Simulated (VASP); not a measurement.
Pd, 2 atoms in the cell. The structure is cubic, space group Fd-3m (No. 227). Conventional cell: a = 5.629 Å, b = 5.629 Å, c = 5.629 Å, α = 90.00°, β = 90.00°, γ = 90.00°. Within 3.2 Å of Pd (site symmetry -43m) lie 4 Pd at 2.44 Å. This isn't the form of Pd at room conditions, which is fcc.

* Program: VASP 6.6.1
* Task: single point
* Functional: revPBE
* Potentials or basis: VASP PAW PBE potentials, release 64 (Pd)
* Cutoff: 500 eV
* k mesh: 11 × 11 × 11
* Occupations: fermi-dirac, width 0.1 eV
* Spin: no spin polarisation
* Dipole correction: no
* Further INCAR settings: ALGO = Normal; EDIFF = 1e-06; NBANDS = 17

Potentials or basis: VASP PAW PBE potentials, release 64 (Pd).

The run is started by

```console
$ cat potpaw_PBE.64/Pd/POTCAR > POTCAR
$ mpirun -np 1 vasp_std > vasp.out
```

Hardware: 1 thread of Intel Xeon 8481C, on a shared host.

Problem. How long does it take, and how much memory?

Solution. Run time: 20 s on 1 thread of Intel Xeon 8481C, with other jobs on the host, peak memory 0.18 GiB. Counts: scf iterations 11, k points 56.
